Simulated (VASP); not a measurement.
# Pb (Fm-3m) in VASP: notebook

Pb is run at these levels: PBE; tasks: relaxation of cell and atoms, single point.

All numbers are computed with VASP 6.6.1; they aren't measurements. Logs are shortened: lines on timing, memory, paths and dates and some standing lists are left out, and cuts for length are marked.

### 1 The cell of the first run

Symmetry: Fm-3m, No. 225, cubic system. Conventional cell: a = 4.950 Å, b = 4.950 Å, c = 4.950 Å, α = 90.00°, β = 90.00°, γ = 90.00°. Within 4.6 Å of Pb (site symmetry m-3m) lie 12 Pb at 3.50 Å.

### 2 Relaxation of cell and atoms, PBE

INCAR reads:

```
ALGO = Normal
EDIFF = 1E-7
EDIFFG = -0.01
ENCUT = 500
GGA = PE
GGA_COMPAT = F
IBRION = 2
ISIF = 3
ISMEAR = -1
LASPH = T
LCHARG = F
LREAL = F
LWAVE = F
NELM = 120
NELMIN = 4
NSW = 80
PREC = Accurate
SIGMA = 0.1
```

KPOINTS reads:

```
k-points
0
Gamma
  11 11 11
```

POSCAR reads:

```
Pb
1.0
    0.0000000000      2.4752500000      2.4752500000
    2.4752500000      0.0000000000      2.4752500000
    2.4752500000      2.4752500000      0.0000000000
Pb
1
Direct
    0.0000000000      0.0000000000      0.0000000000
```

Potentials or basis: VASP PAW PBE potentials, release 64 (Pb_d).

On the command line:

```sh
$ cat potpaw_PBE.64/Pb_d/POTCAR > POTCAR
$ mpirun -np 1 vasp_std > vasp.out
```

OUTCAR:

```text
EDIFF = 1E-7
   EDIFFG = -0.01
   ENCUT = 500
   GGA = PE
   IBRION = 2
   ISIF = 3
   ISMEAR = -1
   LASPH = T
   LREAL = F
   NELM = 120
   NELMIN = 4
   NSW = 80
   PREC = Accurate

 ion  position               nearest neighbor table
   1  0.000  0.000  0.000-

  LATTYP: Found a face centered cubic cell.
 ALAT       =     4.9505000000

  Lattice vectors:

 A1 = (   0.0000000000,   2.4752500000,   2.4752500000)
 A2 = (   2.4752500000,   0.0000000000,   2.4752500000)
 A3 = (   2.4752500000,   2.4752500000,   0.0000000000)

Analysis of symmetry for initial positions (statically):
=====================================================================
 Subroutine PRICEL returns:
 Original cell was already a primitive cell.

 Routine SETGRP: Setting up the symmetry group for a
 face centered cubic supercell.

 Subroutine GETGRP returns: Found 48 space group operations
 (whereof 48 operations were pure point group operations)
 out of a pool of 48 trial point group operations.

The static configuration has the point symmetry O_h .

Analysis of symmetry for dynamics (positions and initial velocities):
=====================================================================
 Subroutine PRICEL returns:
 Original cell was already a primitive cell.

 Routine SETGRP: Setting up the symmetry group for a
 face centered cubic supercell.

 Subroutine GETGRP returns: Found 48 space group operations
 (whereof 48 operations were pure point group operations)
 out of a pool of 48 trial point group operations.

The dynamic configuration has the point symmetry O_h .

 Subroutine INISYM returns: Found 48 space group operations
 (whereof 48 operations are pure point group operations),
 and found     1 'primitive' translations

----------------------------------------------------------------------------------------

                                     Primitive cell

  volume of cell :      30.3310

  direct lattice vectors                    reciprocal lattice vectors
     0.000000000  2.475250000  2.475250000    -0.201999798  0.201999798  0.201999798
     2.475250000  0.000000000  2.475250000     0.201999798 -0.201999798  0.201999798
     2.475250000  2.475250000  0.000000000     0.201999798  0.201999798 -0.201999798

  length of vectors
     3.500532120  3.500532120  3.500532120     0.349873913  0.349873913  0.349873913

  position of ions in fractional coordinates (direct lattice)
     0.000000000  0.000000000  0.000000000

  ion indices of the primitive-cell ions
   primitive index   ion index
                 1           1

[... 63 lines left out ...]
   ISTART =      0    job   : 0-new  1-cont  2-samecut
   ICHARG =      2    charge: 1-file 2-atom 10-const
   ISPIN  =      1    spin polarized calculation?
   LNONCOLLINEAR =      F non collinear calculations
   LSORBIT =      F    spin-orbit coupling
   LASPH  =      T    aspherical Exc in radial PAW
   ENCUT  =  500.0 eV  36.75 Ry    6.06 a.u.   6.38  6.38  6.38*2*pi/ulx,y,z
   NELM   =    120;   NELMIN=  4; NELMDL= -5     # of ELM steps
   EDIFF  = 0.1E-06   stopping-criterion for ELM
   LREAL  =      F    real-space projection
   EDIFFG = -.1E-01   stopping-criterion for IOM
   NSW    =     80    number of steps for IOM
   IBRION =      2    ionic relax: 0-MD 1-quasi-New 2-CG
   NFREE  =      1    steps in history (QN), initial steepest desc. (CG)
   ISIF   =      3    stress and relaxation
   ISYM   =      2    0-nonsym 1-usesym 2-fastsym
   POTIM  = 0.5000    time-step for ionic-motion
   TEBEG  =    0.0;   TEEND  =   0.0 temperature during run
   PSTRESS=    0.0 pullay stress
   NELECT =      14.0000    total number of electrons
   NUPDOWN=      -1.0000    fix difference up-down
   EMIN   =  10.00;   EMAX   =-10.00  energy-range for DOS
   EFERMI =   0.00;   METHOD = LEGACY
   ISMEAR =    -1;   SIGMA  =   0.10  broadening in eV -4-tet -1-fermi 0-gaus
   EFERMI_NEDOS =   21; number of points for ismear=-14 and -15
   IALGO  =     38    algorithm
   IMIX   =      4    mixing-type and parameters
     AMIX     =   0.40;   BMIX     =  1.00
     AMIX_MAG =   1.60;   BMIX_MAG =  1.00
  volume/ion in A,a.u.               =      30.33       204.68
  Fermi-wavevector in a.u.,A,eV,Ry     =   1.265188  2.390859 21.778859  1.600701
  Thomas-Fermi vector in A             =   2.398454
   LORBIT       =      0    0 simple, 1 ext, 2 COOP (PROOUT), +10 PAW based schemes
   GGA     = PE    functional components
   LHFCALC =     F    Hartree Fock is set to
   AEXX    =    0.0000 exact exchange contribution
   IVDW    =     0    specifies the selected vdW correction
   LEPSILON=     F    determine dielectric tensor
   LRPA    =     F    only Hartree local field effects (RPA)
 conjugate gradient relaxation of ions
 non-spin polarized calculation
  energy-cutoff  :      500.00
  volume of cell :       30.33
 maximum number of plane-waves:       785
 NGX is ok and might be reduce to    28

--------------------------------------- Ionic step        1  -------------------------------------------

 number of electron      13.9999999 magnetization

 Free energy of the ion-electron system (eV)
  ---------------------------------------------------
  ext. energy  EPLUGINS =         0.00000000
  ---------------------------------------------------
  free energy    TOTEN  =        -3.56196058 eV

  energy without entropy =       -3.54793015  energy(sigma->0) =       -3.55494537

 E-fermi :   7.3299     XC(G=0): -10.1840

 val. band max:        7.1365520991   @ k =  -0.4545   0.3636   0.0000
 cond. band min:       7.3413352053   @ k =   0.3636   0.2727   0.0000
 fundamental gap:      0.2047831062
 Fermi energy:         7.3299336667

 k-point     1 :       0.0000    0.0000    0.0000
  band No.  band energies     occupation
      1      -9.7966      2.00000
      2      -9.7966      2.00000
      3      -9.7966      2.00000
      4      -9.6570      2.00000
      5      -9.6570      2.00000
      6      -4.4744      2.00000
      7      14.6940      0.00000
      8      14.6940      0.00000
      9      14.6940      0.00000
     10      17.0419      0.00000
     11      18.6161      0.00000
[... 391 lines left out ...]
--------------------------------------- Ionic step        3  -------------------------------------------

 number of electron      14.0000003 magnetization

 Free energy of the ion-electron system (eV)
  ---------------------------------------------------
  ext. energy  EPLUGINS =         0.00000000
  ---------------------------------------------------
  free energy    TOTEN  =        -3.57210768 eV

  energy without entropy =       -3.55626809  energy(sigma->0) =       -3.56418789

 E-fermi :   6.7647     XC(G=0):  -9.9466

 val. band max:        6.6946542539   @ k =   0.3636   0.2727   0.0000
 cond. band min:       6.7849606867   @ k =   0.2727   0.0000   0.0000
 fundamental gap:      0.0903064328
 Fermi energy:         6.7647055320

 k-point     1 :       0.0000    0.0000    0.0000
  band No.  band energies     occupation
      1     -10.3098      2.00000
      2     -10.3098      2.00000
      3     -10.3098      2.00000
      4     -10.1904      2.00000
      5     -10.1904      2.00000
      6      -4.6920      2.00000
      7      13.7589      0.00000
      8      13.7589      0.00000
      9      13.7589      0.00000
     10      16.4599      0.00000
     11      17.4383      0.00000
[... 350 lines left out ...]
  FREE ENERGIE OF THE ION-ELECTRON SYSTEM (eV)
  ---------------------------------------------------
  free  energy   TOTEN  =        -3.5721076758 eV

  energy  without entropy=       -3.5562680946  energy(sigma->0) =       -3.56418789

 reached required accuracy - stopping structural energy minimisation
```

CONTCAR:

```text
Pb
   1.00000000000000
     0.0000000000000000    2.5167766383082175    2.5167766383082175
     2.5167766383082175    0.0000000000000000    2.5167766383082175
     2.5167766383082175    2.5167766383082175    0.0000000000000000
  Pb
     1
Direct
     0.0000000000000000    0.0000000000000000    0.0000000000000000

  0.00000000E+00  0.00000000E+00  0.00000000E+00
```

It took 58 s on 1 thread of Intel Xeon (Emerald Rapids), shared host; peak memory 0.17 GiB.

What came out:

```yaml
Free_energy: -3.5721 eV
Relaxed_volume: 31.88 Å³/atom
Relaxed_cell: a = 3.559 Å, b = 3.559 Å, c = 3.559 Å, α = 60.00°, β = 60.00°, γ = 60.00°
Space_group_after_relaxing_to_0.1_Å: Fm-3m (No. 225)
Energy_gained_by_relaxing: 10.1 meV/atom
Ionic_steps: 3
Pressure_after_relaxing: 0.0 GPa
Band_gap_on_the_k_mesh: zero (bands 7 and 8 overlap by 8.38 eV)
```

The path:
| step | energy change (eV) | largest force (eV/Å) | pressure (GPa) | volume (Å³) |
| --- | --- | --- | --- | --- |
| 1 | 0.0000 | 0.0000 | 2.20 | 30.33 |
| 2 | -0.0098 | 0.0000 | -0.36 | 32.19 |
| 3 | -0.0101 | 0.0000 | 0.00 | 31.88 |

Final structure:
```cif
data_structure
_symmetry_space_group_name_H-M 'P 1'
_symmetry_Int_Tables_number 1
_cell_length_a 3.5593
_cell_length_b 3.5593
_cell_length_c 3.5593
_cell_angle_alpha 60.000
_cell_angle_beta 60.000
_cell_angle_gamma 60.000
_cell_volume 31.88
loop_
_atom_site_label
_atom_site_type_symbol
_atom_site_fract_x
_atom_site_fract_y
_atom_site_fract_z
_atom_site_occupancy
Pb1 Pb 0.00000 0.00000 0.00000 1
```

Caveat: spin-orbit coupling is left out, which moves the levels of the heavy elements. PBE usually gives volumes a little too large and moduli too small.

### 3 Single point, PBE

This run uses another cell than the first one, of 31.92 Å³/atom.

INCAR reads:

```
SYSTEM = Pb
PREC     = Accurate       ! precision mode
ENCUT    = 500            ! plane-wave cutoff, eV
EDIFF    = 1E-6           ! SCF threshold, eV
ISMEAR   = -1             ! smearing method
SIGMA    = 0.1            ! smearing width, eV
LREAL    = .FALSE.        ! projectors in reciprocal space
LASPH    = .TRUE.         ! aspherical terms in the spheres
NELM     = 120            ! most SCF steps
ALGO     = Normal         ! electronic algorithm
ISIF     = 2              ! what is computed and relaxed
LWAVE    = .FALSE.        ! write WAVECAR
LCHARG   = .FALSE.        ! write CHGCAR
GGA      = PE             ! functional
NBANDS   = 13             ! bands
GGA_COMPAT= .FALSE.
```

KPOINTS reads:

```
Automatic mesh
0
G
  11 11 11
  0 0 0
```

POSCAR reads:

```
Pb
1.0
    0.0000000000      2.5177260278      2.5177260278
    2.5177260278      0.0000000000      2.5177260278
    2.5177260278      2.5177260278      0.0000000000
Pb
1
Direct
    0.0000000000      0.0000000000      0.0000000000
```

Potentials or basis: VASP PAW PBE potentials, release 64 (Pb_d).

On the command line:

```sh
$ cat potpaw_PBE.64/Pb_d/POTCAR > POTCAR
$ mpirun -np 1 vasp_std > vasp.out
```

Run time: 33 s. Hardware: 1 thread of Intel Xeon (Emerald Rapids), shared host; peak memory 0.16 GiB.

The run converged. Its results:

| Quantity | Value |
| --- | --- |
| Free energy | -3.5728 eV |
| Pressure | -0.1 GPa |
| Band gap on the k mesh | zero (bands 7 and 8 overlap by 8.37 eV) |

Levels at points of the mesh, in eV from the Fermi level:
| k point | band 3 | band 4 | band 5 | band 6 | band 7 | band 8 | band 9 | band 10 | band 11 | band 12 |
| --- | --- | --- | --- | --- | --- | --- | --- | --- | --- | --- |
| (0.00, 0.00, 0.00) | -17.07 | -16.95 | -16.95 | -11.45 | 6.99 | 6.99 | 6.99 | 9.69 | 10.66 | 12.08 |

Caveat: spin-orbit coupling is left out, which moves the levels of the heavy elements.

The gap in the log of VASP goes by the Fermi energy; the results here count the filled bands.